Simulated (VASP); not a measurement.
# Al in VASP: single point with PBE+D3(BJ)

Aim: the single point of Al with PBE+D3(BJ).

All numbers are computed with VASP 6.6.1; they aren't measurements. Logs are shortened: lines on timing, memory, paths and dates and some standing lists are left out, and cuts for length are marked.

### 1 The cell of the first run

The cell holds a slab with vacuum, 8 atoms: a = 3.909 Å, b = 3.909 Å, c = 29.781 Å, α = 90.00°, β = 90.00°, γ = 90.00°.

### 2 Single point, PBE+D3(BJ)

INCAR

```
  PREC = Accurate
  ENCUT = 400
  EDIFF = 1E-6
  ISMEAR = 1
  SIGMA = 0.1
  LREAL = False
  LASPH = True
  NELM = 120
  ALGO = Normal
  ISIF = 2
  LWAVE = False
  LCHARG = False
  LDIPOL = True
  IDIPOL = 3
  DIPOL = 0.5 0.5 0.688
  GGA = PE
  IVDW = 12
  NBANDS = 22
  GGA_COMPAT = False
  NELMDL = -8
```

KPOINTS

```
Automatic mesh
0
Gamma
  10 10 1
```

POSCAR

```
Al
1.0
    3.9093980438      0.0000000000      0.0000000000
    0.0000000000      3.9093980438      0.0000000000
    0.0000000000      0.0000000000     29.7807760633
Al
8
Direct
    0.0000000000      0.0000000000      0.5554849888
    0.5000000000      0.5000000000      0.5908863032
    0.5000000000      0.0000000000      0.6555070496
    0.0000000000      0.5000000000      0.6555070496
    0.0000000000      0.0000000000      0.7255301424
    0.5000000000      0.5000000000      0.7257778227
    0.5000000000      0.0000000000      0.7958393639
    0.0000000000      0.5000000000      0.7958393639
```

Potentials or basis: VASP PAW PBE potentials, release 64 (Al).

Run with:

```sh
> cat potpaw_PBE.64/Al/POTCAR > POTCAR
> mpirun -np 1 vasp_std > vasp.out
```

OUTCAR:

```text
PREC = Accurate
   ENCUT = 400
   EDIFF = 1E-6
   ISMEAR = 1
   LREAL = False
   LASPH = True
   NELM = 120
   ISIF = 2
   GGA = PE
   IVDW = 12
   NELMDL = -8
 IVDW          = 12

 ion  position               nearest neighbor table
   1  0.000  0.000  0.555-   2 2.96   2 2.96   2 2.96   2 2.96
   2  0.500  0.500  0.591-   3 2.74   4 2.74   3 2.74   4 2.74   1 2.96   1 2.96   1 2.96   1 2.96

   3  0.500  0.000  0.656-   2 2.74   2 2.74   4 2.76   4 2.76   4 2.76   4 2.76   5 2.86   5 2.86
                             6 2.86   6 2.86
   4  0.000  0.500  0.656-   2 2.74   2 2.74   3 2.76   3 2.76   3 2.76   3 2.76   5 2.86   5 2.86
                             6 2.86   6 2.86
   5  0.000  0.000  0.726-   6 2.76   6 2.76   6 2.76   6 2.76   4 2.86   3 2.86   3 2.86   4 2.86
                             7 2.86   8 2.86   7 2.86   8 2.86
   6  0.500  0.500  0.726-   5 2.76   5 2.76   5 2.76   5 2.76   7 2.86   8 2.86   8 2.86   7 2.86
                             4 2.86   3 2.86   4 2.86   3 2.86
   7  0.500  0.000  0.796-   8 2.76   8 2.76   8 2.76   8 2.76   6 2.86   6 2.86   5 2.86   5 2.86

   8  0.000  0.500  0.796-   7 2.76   7 2.76   7 2.76   7 2.76   6 2.86   6 2.86   5 2.86   5 2.86

  LATTYP: Found a simple tetragonal cell.
 ALAT       =     3.9093980438
 C/A-ratio  =     7.6177395419

  Lattice vectors:

 A1 = (   3.9093980438,   0.0000000000,   0.0000000000)
 A2 = (   0.0000000000,   3.9093980438,   0.0000000000)
 A3 = (   0.0000000000,   0.0000000000,  29.7807760633)

Analysis of symmetry for initial positions (statically):
=====================================================================
 Subroutine PRICEL returns:
 Original cell was already a primitive cell.

 Routine SETGRP: Setting up the symmetry group for a
 simple tetragonal supercell.

 Subroutine GETGRP returns: Found  8 space group operations
 (whereof  8 operations were pure point group operations)
 out of a pool of 16 trial point group operations.

The static configuration has the point symmetry C_4v.

Analysis of symmetry for dynamics (positions and initial velocities):
=====================================================================
 Subroutine PRICEL returns:
 Original cell was already a primitive cell.

 Routine SETGRP: Setting up the symmetry group for a
 simple tetragonal supercell.

 Subroutine GETGRP returns: Found  8 space group operations
 (whereof  8 operations were pure point group operations)
 out of a pool of 16 trial point group operations.

The dynamic configuration has the point symmetry C_4v.

 Subroutine INISYM returns: Found  8 space group operations
 (whereof  8 operations are pure point group operations),
 and found     1 'primitive' translations

----------------------------------------------------------------------------------------

                                     Primitive cell

  volume of cell :     455.1513

  direct lattice vectors                    reciprocal lattice vectors
     3.909398044  0.000000000  0.000000000     0.255793856  0.000000000  0.000000000
     0.000000000  3.909398044  0.000000000     0.000000000  0.255793856  0.000000000
     0.000000000  0.000000000 29.780776063     0.000000000  0.000000000  0.033578709

  length of vectors
     3.909398044  3.909398044 29.780776063     0.255793856  0.255793856  0.033578709

  position of ions in fractional coordinates (direct lattice)
     0.000000000  0.000000000  0.555484989
     0.500000000  0.500000000  0.590886303
     0.500000000  0.000000000  0.655507050
     0.000000000  0.500000000  0.655507050
     0.000000000  0.000000000  0.725530142
     0.500000000  0.500000000  0.725777823
     0.500000000  0.000000000  0.795839364
     0.000000000  0.500000000  0.795839364

  ion indices of the primitive-cell ions
   primitive index   ion index
                 1           1
                 2           2
                 3           3
                 4           4
                 5           5
                 6           6
                 7           7
                 8           8

----------------------------------------------------------------------------------------

 KPOINTS: Automatic mesh

Automatic generation of k-mesh.
 Grid dimensions read from file:
 generate k-points for:   10   10    1

 Generating k-lattice:

  Cartesian coordinates                     Fractional coordinates (reciprocal lattice)
     0.025579386  0.000000000  0.000000000     0.100000000  0.000000000  0.000000000
     0.000000000  0.025579386  0.000000000     0.000000000  0.100000000  0.000000000
     0.000000000  0.000000000  0.033578709     0.000000000  0.000000000  1.000000000

  Length of vectors
     0.025579386  0.025579386  0.033578709

  Shift w.r.t. Gamma in fractional coordinates (k-lattice)
     0.000000000  0.000000000  0.000000000

 Subroutine IBZKPT returns following result:
 ===========================================

 Found     21 irreducible k-points:

 Following reciprocal coordinates:
            Coordinates               Weight
  0.000000  0.000000  0.000000      1.000000
  0.100000  0.000000  0.000000      4.000000
  0.200000  0.000000  0.000000      4.000000
  0.300000  0.000000  0.000000      4.000000
  0.400000  0.000000  0.000000      4.000000
  0.500000  0.000000  0.000000      2.000000
[... 13 lines left out ...]
  0.500000  0.400000  0.000000      4.000000
  0.500000  0.500000  0.000000      1.000000
   k-points           NKPTS =     21   k-points in BZ     NKDIM =     21   number of bands    NBANDS=     22
   number of dos      NEDOS =    301   number of ions     NIONS =      8
   total plane-waves  NPLWV = 153664
   dimension x,y,z NGX =    28 NGY =   28 NGZ =  196
   dimension x,y,z NGXF=    56 NGYF=   56 NGZF=  392
   ions per type =               8
   NGX,Y,Z   is equivalent  to a cutoff of  11.91, 11.91, 10.94 a.u.
   NGXF,Y,Z  is equivalent  to a cutoff of  23.81, 23.81, 21.88 a.u.
 SYSTEM =  unknown system
   PREC   = accura    normal or accurate (medium, high low for compatibility)
   ISTART =      0    job   : 0-new  1-cont  2-samecut
   ICHARG =      2    charge: 1-file 2-atom 10-const
   ISPIN  =      1    spin polarized calculation?
   LNONCOLLINEAR =      F non collinear calculations
   LSORBIT =      F    spin-orbit coupling
   LASPH  =      T    aspherical Exc in radial PAW
   ENCUT  =  400.0 eV  29.40 Ry    5.42 a.u.   6.38  6.38 48.56*2*pi/ulx,y,z
   NELM   =    120;   NELMIN=  2; NELMDL= -8     # of ELM steps
   EDIFF  = 0.1E-05   stopping-criterion for ELM
   LREAL  =      F    real-space projection
   EDIFFG = 0.1E-04   stopping-criterion for IOM
   NSW    =      0    number of steps for IOM
   IBRION =     -1    ionic relax: 0-MD 1-quasi-New 2-CG
   NFREE  =      0    steps in history (QN), initial steepest desc. (CG)
   ISIF   =      2    stress and relaxation
   ISYM   =      2    0-nonsym 1-usesym 2-fastsym
   POTIM  = 0.5000    time-step for ionic-motion
   TEBEG  =    0.0;   TEEND  =   0.0 temperature during run
   PSTRESS=    0.0 pullay stress
   NELECT =      24.0000    total number of electrons
   NUPDOWN=      -1.0000    fix difference up-down
   EMIN   =  10.00;   EMAX   =-10.00  energy-range for DOS
   EFERMI =   0.00;   METHOD = LEGACY
   ISMEAR =     1;   SIGMA  =   0.10  broadening in eV -4-tet -1-fermi 0-gaus
   EFERMI_NEDOS =   21; number of points for ismear=-14 and -15
   IALGO  =     38    algorithm
   IMIX   =      4    mixing-type and parameters
     AMIX     =   0.40;   BMIX     =  1.00
     AMIX_MAG =   1.60;   BMIX_MAG =  1.00
  volume/ion in A,a.u.               =      56.89       383.94
  Fermi-wavevector in a.u.,A,eV,Ry     =   0.613894  1.160091  5.127569  0.376866
  Thomas-Fermi vector in A             =   1.670708
   LORBIT       =      0    0 simple, 1 ext, 2 COOP (PROOUT), +10 PAW based schemes
   GGA     = PE    functional components
   LHFCALC =     F    Hartree Fock is set to
   AEXX    =    0.0000 exact exchange contribution
   IVDW    =    12    specifies the selected vdW correction
   LEPSILON=     F    determine dielectric tensor
   LRPA    =     F    only Hartree local field effects (RPA)
 non-spin polarized calculation
 Methfessel and Paxton  Order N= 1 SIGMA  =   0.10
  energy-cutoff  :      400.00
  volume of cell :      455.15
 maximum number of plane-waves:      8307
 NGX is ok and might be reduce to    28

 dipolmoment           0.000000      0.000000     -0.138963 electrons x Angstroem

 number of electron      24.0000000 magnetization

 dipolmoment           0.000000      0.000000      0.032573 electrons x Angstroem

 Free energy of the ion-electron system (eV)
  ---------------------------------------------------
  ext. energy  EPLUGINS =         0.00000000
  ---------------------------------------------------
  free energy    TOTEN  =       -27.58437485 eV

  energy without entropy =      -27.58153221  energy(sigma->0) =      -27.58342730

 E-fermi :  -0.4992     XC(G=0):  -3.6796

 val. band max:       -0.5117394966   @ k =   0.1000   0.1000   0.0000
 cond. band min:      -0.4776237150   @ k =   0.5000   0.0000   0.0000
 fundamental gap:      0.0341157816
 Fermi energy:        -0.4991520062

 k-point     1 :       0.0000    0.0000    0.0000
  band No.  band energies     occupation
      1     -11.2360      2.00000
      2      -9.6817      2.00000
      3      -7.8751      2.00000
      4      -5.6153      2.00000
      5      -3.3442      2.00000
      6      -2.5805      2.00000
[... 14 lines left out ...]
     21       2.6418      0.00000
     22       3.1915      0.00000

 k-point     2 :       0.1000    0.0000    0.0000
  band No.  band energies     occupation
      1     -11.1397      2.00000
      2      -9.5867      2.00000
      3      -7.7806      2.00000
      4      -5.5253      2.00000
      5      -3.7156      2.00000
      6      -3.2503      2.00000
[... 467 lines left out ...]
 k-point    21 :       0.5000    0.5000    0.0000
  band No.  band energies     occupation
      1      -6.6637      2.00000
      2      -6.5215      2.00000
      3      -6.5215      2.00000
      4      -6.3340      2.00000
      5      -5.3195      2.00000
      6      -4.9192      2.00000
[... 14 lines left out ...]
     21       3.6001      0.00000
     22       4.4641      0.00000

------------------------ aborting loop because EDIFF is reached ----------------------------------------

 vacuum level on the upper side and lower side of the slab       (xc-potential included)         0.066        -0.308

 Edisp (eV)   -1.96331

 E8    (eV) :    -0.9124

  FORCE on cell =-STRESS in cart. coord.  units (eV):
  Direction    XX          YY          ZZ          XY          YZ          ZX
  --------------------------------------------------------------------------------------
  -------------------------------------------------------------------------------------
  Total      -1.77226    -1.77226    -1.85580     0.00000     0.00000     0.00000
  in kB      -6.23851    -6.23851    -6.53260     0.00000     0.00000     0.00000
  external pressure =       -6.34 kB  Pullay stress =        0.00 kB

 VOLUME and BASIS-vectors are now :
 -----------------------------------------------------------------------------
  energy-cutoff  :      400.00
  volume of cell :      455.15
      direct lattice vectors                 reciprocal lattice vectors
     3.909398044  0.000000000  0.000000000     0.255793856  0.000000000  0.000000000
     0.000000000  3.909398044  0.000000000     0.000000000  0.255793856  0.000000000
     0.000000000  0.000000000 29.780776063     0.000000000  0.000000000  0.033578709

 POSITION                                       TOTAL-FORCE (eV/Angst)
 -----------------------------------------------------------------------------------
      0.00000      0.00000     16.54277         0.000000     -0.000000      0.771366
      1.95470      1.95470     17.59705         0.000000      0.000000     -0.479562
      1.95470      0.00000     19.52151         0.000000      0.000000     -0.082557
      0.00000      1.95470     19.52151         0.000000     -0.000000     -0.082557
      0.00000      0.00000     21.60685         0.000000     -0.000000     -0.012075
      1.95470      1.95470     21.61423         0.000000      0.000000     -0.021861
      1.95470      0.00000     23.70071         0.000000      0.000000     -0.046377
      0.00000      1.95470     23.70071         0.000000     -0.000000     -0.046377
 -----------------------------------------------------------------------------------
    total drift:                               -0.000000      0.000000      0.000017

  FREE ENERGIE OF THE ION-ELECTRON SYSTEM (eV)
  ---------------------------------------------------
  free  energy   TOTEN  =       -29.5476896504 eV

  energy  without entropy=      -29.5448470129  energy(sigma->0) =      -29.54674210

 vacuum level on the upper side and lower side of the slab         3.573         3.191
```

Wall time 4.7 min (1 thread of Intel Xeon 8481C, shared host); peak memory 0.44 GiB.

Results:

```yaml
Free_energy: -29.5477 eV
Largest_force: 0.771 eV/Å
Band_gap_on_the_k_mesh: zero (bands 12 and 13 overlap by 1.96 eV)
Dispersion_energy_per_atom: -0.245 eV
```

Forces on the atoms (eV/Å):
```
Al   0.000  0.000  0.771
Al   0.000  0.000 -0.480
Al   0.000  0.000 -0.083
Al   0.000  0.000 -0.083
Al   0.000  0.000 -0.012
Al   0.000  0.000 -0.022
Al   0.000  0.000 -0.046
Al   0.000  0.000 -0.046
```

The gap in the log of VASP goes by the Fermi energy; the results here count the filled bands.